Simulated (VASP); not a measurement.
# GaSb (Imm2) in VASP: notebook

The runs below take GaSb through single point, with LDA.

All numbers are computed with VASP 6.6.1; they aren't measurements. Logs are shortened: lines on timing, memory, paths and dates and some standing lists are left out, and cuts for length are marked.

### Step 1. The cell of the first run

It takes space group Imm2 (No. 44, orthorhombic). Conventional cell: a = 4.275 Å, b = 4.320 Å, c = 6.023 Å, α = 90.00°, β = 90.00°, γ = 90.00°. Ga (site symmetry mm2) has 4 Sb at 2.62 to 2.63 Å within 3.5 Å. Within 3.5 Å of Sb (site symmetry mm2) lie 4 Ga at 2.62 to 2.63 Å.

### Step 2. Single point, LDA (strained cell)

INCAR

```
SYSTEM = GaSb
PREC = Accurate
ENCUT = 500
EDIFF = 1E-6
ISMEAR = 0
SIGMA = 0.1
LREAL = .False.
LASPH = .True.
NELM = 120
ALGO = Normal
ISIF = 2
LWAVE = .False.
LCHARG = .False.
NBANDS = 16
GGA_COMPAT = .False.
```

KPOINTS

```
regular mesh
0
Gamma
  10 10 10
  0 0 0
```

POSCAR

```
GaSb
1.0
    0.0158956898      3.0389599747      3.0114157139
    3.0389599747      0.0158956898      3.0114157139
    3.0548556645      3.0548556645      0.0000000000
Ga Sb
1 1
Direct
    0.0007805810      0.0007805810     -0.0007805810
    0.2492194190      0.2492194190      0.2507805810
```

Potentials or basis: VASP PAW LDA potentials, release 64 (Ga_d, Sb).

Run with:

```sh
cat potpaw_LDA.64/Ga_d/POTCAR potpaw_LDA.64/Sb/POTCAR > POTCAR
mpirun -np 1 vasp_std > vasp.out
```

OUTCAR:

```text
SYSTEM = GaSb
   PREC = Accurate
   ENCUT = 500
   EDIFF = 1E-6
   ISMEAR = 0
   LREAL = .False.
   LASPH = .True.
   NELM = 120
   ISIF = 2

 ion  position               nearest neighbor table
   1  0.001  0.001  0.999-   2 2.62   2 2.62   2 2.63   2 2.63
   2  0.249  0.249  0.251-   1 2.62   1 2.62   1 2.63   1 2.63

  LATTYP: Found a body centered orthorhombic cell.
 ALAT       =     4.2752585116
 B/A-ratio  =     1.0105162764
 C/A-ratio  =     1.4087642680

  Lattice vectors:

 A1 = (   3.0389599747,   0.0158956898,  -3.0114157139)
 A2 = (  -3.0389599747,  -0.0158956898,  -3.0114157139)
 A3 = (   0.0158956898,   3.0389599747,   3.0114157139)

Analysis of symmetry for initial positions (statically):
=====================================================================
 Subroutine PRICEL returns:
 Original cell was already a primitive cell.

 Routine SETGRP: Setting up the symmetry group for a
 body centered orthorhombic supercell.

 Subroutine GETGRP returns: Found  4 space group operations
 (whereof  4 operations were pure point group operations)
 out of a pool of  8 trial point group operations.

The static configuration has the point symmetry C_2v.

Analysis of symmetry for dynamics (positions and initial velocities):
=====================================================================
 Subroutine PRICEL returns:
 Original cell was already a primitive cell.

 Routine SETGRP: Setting up the symmetry group for a
 body centered orthorhombic supercell.

 Subroutine GETGRP returns: Found  4 space group operations
 (whereof  4 operations were pure point group operations)
 out of a pool of  8 trial point group operations.

The dynamic configuration has the point symmetry C_2v.

 Subroutine INISYM returns: Found  4 space group operations
 (whereof  4 operations are pure point group operations),
 and found     1 'primitive' translations

----------------------------------------------------------------------------------------

                                     Primitive cell

  volume of cell :      55.6210

  direct lattice vectors                    reciprocal lattice vectors
     0.015895690  3.038959975  3.011415714    -0.165395093  0.165395093  0.166034864
     3.038959975  0.015895690  3.011415714     0.165395093 -0.165395093  0.166034864
     3.054855664  3.054855664  0.000000000     0.163673854  0.163673854 -0.166034864

  length of vectors
     4.278335541  4.278335541  4.320218312     0.286842553  0.286842553  0.284861084

  position of ions in fractional coordinates (direct lattice)
     0.000780581  0.000780581  0.999219419
     0.249219419  0.249219419  0.250780581

  ion indices of the primitive-cell ions
   primitive index   ion index
                 1           1
                 2           2

----------------------------------------------------------------------------------------

 KPOINTS: regular mesh

Automatic generation of k-mesh.
 Grid dimensions read from file:
 generate k-points for:   10   10   10

 Generating k-lattice:

  Cartesian coordinates                     Fractional coordinates (reciprocal lattice)
    -0.016539509  0.016539509  0.016603486     0.100000000  0.000000000  0.000000000
     0.016539509 -0.016539509  0.016603486     0.000000000  0.100000000  0.000000000
     0.016367385  0.016367385 -0.016603486     0.000000000  0.000000000  0.100000000

  Length of vectors
     0.028684255  0.028684255  0.028486108

  Shift w.r.t. Gamma in fractional coordinates (k-lattice)
     0.000000000  0.000000000  0.000000000

 Subroutine IBZKPT returns following result:
 ===========================================

 Found    171 irreducible k-points:

 Following reciprocal coordinates:
            Coordinates               Weight
  0.000000  0.000000  0.000000      1.000000
  0.100000 -0.000000  0.000000      4.000000
  0.200000 -0.000000  0.000000      4.000000
  0.300000 -0.000000  0.000000      4.000000
  0.400000 -0.000000  0.000000      4.000000
  0.500000 -0.000000  0.000000      2.000000
[... 16 lines left out ...]
  0.300000  0.300000  0.000000      2.000000
  0.400000  0.300000  0.000000      4.000000
 [... further k-points ...]
   k-points           NKPTS =    171   k-points in BZ     NKDIM =    171   number of bands    NBANDS=     16
   number of dos      NEDOS =    301   number of ions     NIONS =      2
   total plane-waves  NPLWV =  32768
   dimension x,y,z NGX =    32 NGY =   32 NGZ =   32
   dimension x,y,z NGXF=    64 NGYF=   64 NGZF=   64
   ions per type =               1   1
   NGX,Y,Z   is equivalent  to a cutoff of  12.43, 12.43, 12.31 a.u.
   NGXF,Y,Z  is equivalent  to a cutoff of  24.87, 24.87, 24.63 a.u.
 SYSTEM =  GaSb
   PREC   = accura    normal or accurate (medium, high low for compatibility)
   ISTART =      0    job   : 0-new  1-cont  2-samecut
   ICHARG =      2    charge: 1-file 2-atom 10-const
   ISPIN  =      1    spin polarized calculation?
   LNONCOLLINEAR =      F non collinear calculations
   LSORBIT =      F    spin-orbit coupling
   LASPH  =      T    aspherical Exc in radial PAW
   ENCUT  =  500.0 eV  36.75 Ry    6.06 a.u.   7.80  7.80  7.88*2*pi/ulx,y,z
   NELM   =    120;   NELMIN=  2; NELMDL= -5     # of ELM steps
   EDIFF  = 0.1E-05   stopping-criterion for ELM
   LREAL  =      F    real-space projection
[... 7 lines left out ...]
   TEBEG  =    0.0;   TEEND  =   0.0 temperature during run
   PSTRESS=    0.0 pullay stress
   NELECT =      18.0000    total number of electrons
   NUPDOWN=      -1.0000    fix difference up-down
   EMIN   =  10.00;   EMAX   =-10.00  energy-range for DOS
   EFERMI =   0.00;   METHOD = LEGACY
   ISMEAR =     0;   SIGMA  =   0.10  broadening in eV -4-tet -1-fermi 0-gaus
   EFERMI_NEDOS =   21; number of points for ismear=-14 and -15
   IALGO  =     38    algorithm
   IMIX   =      4    mixing-type and parameters
     AMIX     =   0.40;   BMIX     =  1.00
     AMIX_MAG =   1.60;   BMIX_MAG =  1.00
  volume/ion in A,a.u.               =      27.81       187.67
  Fermi-wavevector in a.u.,A,eV,Ry     =   1.123965  2.123986 17.188200  1.263297
  Thomas-Fermi vector in A             =   2.260634
   LORBIT       =      0    0 simple, 1 ext, 2 COOP (PROOUT), +10 PAW based schemes
   GGA     = CA    functional components
   LHFCALC =     F    Hartree Fock is set to
   AEXX    =    0.0000 exact exchange contribution
   IVDW    =     0    specifies the selected vdW correction
   LEPSILON=     F    determine dielectric tensor
   LRPA    =     F    only Hartree local field effects (RPA)
 non-spin polarized calculation
 Gauss-broadening in eV      SIGMA  =   0.10
  energy-cutoff  :      500.00
  volume of cell :       55.62
 maximum number of plane-waves:      1425
   NGX = 15   NGY = 15   NGZ = 15

 number of electron      17.9999989 magnetization

 Free energy of the ion-electron system (eV)
  ---------------------------------------------------
  ext. energy  EPLUGINS =         0.00000000
  ---------------------------------------------------
  free energy    TOTEN  =        -8.67110024 eV

  energy without entropy =       -8.67095197  energy(sigma->0) =       -8.67102610

 E-fermi :   5.0611     XC(G=0):  -9.5217

 val. band max:        5.0046638665   @ k =   0.0000   0.0000   0.0000
 cond. band min:       5.0711274099   @ k =   0.0000   0.0000   0.0000
 fundamental gap:      0.0664635434
 Fermi energy:         5.0610893974

 k-point     1 :       0.0000    0.0000    0.0000
  band No.  band energies     occupation
      1     -10.2234      2.00000
      2     -10.2232      2.00000
      3     -10.2222      2.00000
      4     -10.1695      2.00000
      5     -10.1687      2.00000
      6      -6.7399      2.00000
[... 8 lines left out ...]
     15      13.5190      0.00000
     16      13.6644      0.00000

 k-point     2 :       0.1000   -0.0000    0.0000
  band No.  band energies     occupation
      1     -10.2261      2.00000
      2     -10.2220      2.00000
      3     -10.2212      2.00000
      4     -10.1697      2.00000
      5     -10.1689      2.00000
      6      -6.6326      2.00000
[... 8 lines left out ...]
     15      12.8389      0.00000
     16      12.9750      0.00000

 k-point     3 :       0.2000   -0.0000    0.0000
  band No.  band energies     occupation
      1     -10.2341      2.00000
      2     -10.2187      2.00000
      3     -10.2180      2.00000
      4     -10.1699      2.00000
      5     -10.1692      2.00000
      6      -6.3198      2.00000
[... 8 lines left out ...]
     15      12.4084      0.00000
     16      12.5339      0.00000

 k-point     4 :       0.3000   -0.0000    0.0000
  band No.  band energies     occupation
      1     -10.2438      2.00000
      2     -10.2150      2.00000
      3     -10.2144      2.00000
      4     -10.1699      2.00000
      5     -10.1691      2.00000
      6      -5.8385      2.00000
[... 8 lines left out ...]
     15      12.7412      0.00000
     16      12.8416      0.00000

 k-point     5 :       0.4000   -0.0000    0.0000
  band No.  band energies     occupation
      1     -10.2516      2.00000
      2     -10.2123      2.00000
      3     -10.2118      2.00000
      4     -10.1694      2.00000
      5     -10.1687      2.00000
      6      -5.3020      2.00000
[... 8 lines left out ...]
     15      13.7843      0.00000
     16      13.8605      0.00000

 k-point     6 :       0.5000   -0.0000    0.0000
  band No.  band energies     occupation
      1     -10.2545      2.00000
      2     -10.2114      2.00000
      3     -10.2110      2.00000
      4     -10.1691      2.00000
      5     -10.1685      2.00000
      6      -5.0241      2.00000
[... 8 lines left out ...]
     15      14.8740      0.00000
     16      14.9411      0.00000
[... 267 lines left out ...]
 k-point    21 :      -0.3000    0.2000    0.0000
  band No.  band energies     occupation
      1     -10.2543      2.00000
      2     -10.2093      2.00000
      3     -10.2090      2.00000
      4     -10.1705      2.00000
      5     -10.1703      2.00000
      6      -5.1481      2.00000
[... 8 lines left out ...]
     15      13.4779      0.00000
     16      15.1016      0.00000

 k-point    22 :      -0.2000    0.2000    0.0000
  band No.  band energies     occupation
      1     -10.2475      2.00000
      2     -10.2134      2.00000
      3     -10.2111      2.00000
      4     -10.1710      2.00000
      5     -10.1694      2.00000
      6      -5.6687      2.00000
[... 8 lines left out ...]
     15      13.8662      0.00000
     16      14.3945      0.00000

 k-point    23 :       0.3000    0.3000    0.0000
  band No.  band energies     occupation
      1     -10.2567      2.00000
      2     -10.2059      2.00000
      3     -10.2055      2.00000
      4     -10.1780      2.00000
      5     -10.1658      2.00000
      6      -5.5046      2.00000
[... 8 lines left out ...]
     15      14.6744      0.00000
     16      15.0404      0.00000

 k-point    24 :       0.4000    0.3000    0.0000
  band No.  band energies     occupation
      1     -10.2625      2.00000
      2     -10.2031      2.00000
      3     -10.2021      2.00000
      4     -10.1793      2.00000
      5     -10.1655      2.00000
      6      -5.0551      2.00000
[... 8 lines left out ...]
     15      15.2748      0.00000
     16      15.4874      0.00000

 [... further k-points ...]
[... 5 lines left out ...]
  --------------------------------------------------------------------------------------
  -------------------------------------------------------------------------------------
  Total       -0.0837491     -0.0837491      0.0583957     -0.1495733      0.0000000      0.0000000
  in kB       -2.4124132     -2.4124132      1.6821039     -4.3084991      0.0000000      0.0000000
  external PRESSURE =      -1.0475742 kB  Pullay stress =       0.0000000 kB

 VOLUME and BASIS-vectors are now :
 -----------------------------------------------------------------------------
  energy-cutoff  :      500.00
  volume of cell :       55.62
      direct lattice vectors                 reciprocal lattice vectors
     0.015895690  3.038959975  3.011415714    -0.165395093  0.165395093  0.166034864
     3.038959975  0.015895690  3.011415714     0.165395093 -0.165395093  0.166034864
     3.054855664  3.054855664  0.000000000     0.163673854  0.163673854 -0.166034864

 POSITION                                       TOTAL-FORCE (eV/Angst)
 -----------------------------------------------------------------------------------
      3.05486      3.05486      0.00470         0.000000      0.000000      0.000716
      1.52743      1.52743      1.50101        -0.000000     -0.000000     -0.000716
 -----------------------------------------------------------------------------------
    total drift:                                0.000000      0.000000      0.000389

  FREE ENERGIE OF THE ION-ELECTRON SYSTEM (eV)
  ---------------------------------------------------
  free  energy   TOTEN  =        -8.6711002412 eV

  energy  without entropy=       -8.6709519686  energy(sigma->0) =       -8.67102610
```

It took 67 s on 1 thread of Intel Xeon 8259CL, shared host; peak memory 0.27 GiB.

Results:

* Free energy: -8.6711 eV
* Pressure: -0.1 GPa
* Band gap on the k mesh: 0.07 eV

Caveat: the cell differs from its parent crystal (strained cell); semilocal functionals underestimate gaps, and a narrow one can read as zero; spin-orbit coupling is left out, which moves the levels of the heavy elements. A k mesh can miss the band edges.

### Step 3. Single point, LDA

INCAR

```
PREC = Accurate
ENCUT = 500
EDIFF = 1E-6
ISMEAR = 0
SIGMA = 0.01
LREAL = False
LASPH = True
NELM = 120
ALGO = Normal
ISIF = 2
LWAVE = False
LCHARG = True
LELF = True
LVHAR = True
NBANDS = 16
GGA_COMPAT = False
```

KPOINTS

```
Automatic mesh
0
Gamma
  10 10 10
```

POSCAR is that of step 2.

Potentials or basis: VASP PAW LDA potentials, release 64 (Ga_d, Sb).

Run with:

```sh
cat potpaw_LDA.64/Ga_d/POTCAR potpaw_LDA.64/Sb/POTCAR > POTCAR
mpirun -np 1 vasp_std > vasp.out
```

It took 73 s on 1 thread of Intel Xeon 8259CL, shared host; peak memory 0.27 GiB.

It converged, with:

- Free energy: -8.6710 eV
- Pressure: -0.1 GPa
- Band gap on the k mesh: 0.07 eV

Stress tensor (GPa, compression positive):
```
-0.25 -0.42  0.00
-0.42 -0.25  0.00
 0.00  0.00  0.15
```

Levels at points of the mesh, in eV from the valence-band top:
```tsv
k point	band 7	band 8	band 9	band 10	band 11	band 12
(0.00, 0.00, 0.00)	-0.08	0.00	0.00	0.07	2.68	2.70
(0.50, 0.00, 0.00)	-6.57	-1.30	-1.20	0.28	3.63	3.71
(0.50, 0.50, 0.00)	-6.98	-2.80	-2.68	0.71	1.07	8.71
(0.00, 0.00, 0.50)	-6.58	-1.22	-1.18	0.38	3.70	3.73
(0.50, 0.00, 0.50)	-7.02	-2.69	-2.68	0.80	1.10	8.72
```

Caveat: semilocal functionals underestimate gaps, and a narrow one can read as zero; spin-orbit coupling is left out, which moves the levels of the heavy elements. A k mesh can miss the band edges.

(Part 1 of 2 ends here.)
